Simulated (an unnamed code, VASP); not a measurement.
# Two plane-wave programs on BiH2

```
Bi H
1.0
     4.38362    0.00000    0.00000
     0.00000    5.35017    0.00000
     0.00000    0.00000    3.33994
Bi H
2 4
Direct
  0.00000 0.00000 0.00000
  0.50000 0.50000 0.50000
  0.20040 0.37870 0.00000
  0.79960 0.62130 0.00000
  0.70040 0.12130 0.50000
  0.29960 0.87870 0.50000
```

Alike in both runs: task relaxation of cell and atoms; functional PBE; k mesh 4 × 4 × 6; occupations gaussian, width 0.1 eV; no spin polarisation.

|  | VASP | unnamed code |
| --- | --- | --- |
| version | VASP 6.6.1 | unnamed code |
| potentials or method | VASP PAW PBE potentials, release 64 (Bi_d, H), cutoff 600 eV | scalar-relativistic, plane waves, PAW |
| valence electrons in the cell | 34 | 34 |

```tsv
	VASP	unnamed code	unnamed code less VASP
gap on the k mesh at the Fermi level, each at its own relaxed structure (eV)	none	none	-
relaxed volume (Å³/atom)	15.70	15.74	+0.039
relaxed length of the cell vector where the two differ most in proportion (Å)	4.903	4.938	+0.0356
```

A gap of «none» marks a metal or a gap that the smearing closes.

Spin-orbit coupling is off throughout. Noted on VASP's run: the volume moved by over 15 %.

Run times:

- unnamed code: 51 s of wall time on 1 thread of an Intel Xeon Platinum 8259CL (Skylake/Cascade Lake), started by `dft run input.yaml --threads 1 --pin off --max-ram 2560MiB --backend cpu --events-out ev --progress --plain --runs-dir out`.

Each time is that of a single run on a shared host, so it is rough. The unnamed code's time covers its whole relaxation, of 9 steps. The unnamed code was a development build. These times show the scale of the cost.
